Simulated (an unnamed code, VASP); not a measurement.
# Bi2Te3: VASP beside the unnamed code

```
Bi Te
1.0
     2.19042    1.26464   10.10777
    -2.19042    1.26464   10.10777
     0.00000   -2.52928   10.10777
Bi Te
2 3
Direct
  0.39983 0.39983 0.39983
  0.60017 0.60017 0.60017
  0.00000 0.00000 0.00000
  0.21001 0.21001 0.21001
  0.78999 0.78999 0.78999
```

Alike in both runs: task single point; functional PBEsol; k mesh 12 × 12 × 12; occupations gaussian, width 0.03 eV; no spin polarisation.

```csv
,VASP,unnamed code
version,VASP 6.6.1,unnamed code
potentials or method,"VASP PAW PBE potentials, release 64 (Bi_d, Te)","scalar-relativistic, plane waves, PAW"
plane-wave cutoff (eV),520,420
valence electrons in the cell,48,78
```

The unnamed code gave:

```
gap on the k mesh at the Fermi level (eV) : 0.22
least direct gap on the mesh (eV)         : 0.22
pressure (GPa)                            : 0.0
rms of the force components (eV/Å)        : 0.001
```

Question: Which values does VASP return?

Answer: gap on the k mesh at the Fermi level (eV): 0.21; least direct gap on the mesh (eV): 0.21; pressure (GPa): 0.0; rms of the force components (eV/Å): 0.007.

VASP's potentials were made for PBE, not for PBEsol. Atom by atom the forces differ by 0.007 eV/Å (rms over components). The functional is the same, so the differences come from potentials, cutoffs and numerics. VASP's potentials hold 48 valence electrons a cell and the unnamed code's 78, so a difference there can come from the potentials and not from the codes.

Neither program's run includes spin-orbit coupling.

Cost of the runs:

|  | VASP | unnamed code |
| --- | --- | --- |
| wall time | not given | 27 s |
| run on | 1 core | 2 threads |
| processor | virtual AMD Turin | Intel Xeon 6975P-C (Granite Rapids) |
| launch command | `mpirun -np 1 vasp_std > vasp.out` | `dft run input.yaml --threads 2 --pin off --max-ram 5120MiB --backend cpu --events-out ev --progress --plain --runs-dir out` |

Each run was timed once on a shared host, so it is rough. A run may also have computed things that aren't shown. The unnamed code was a development build.
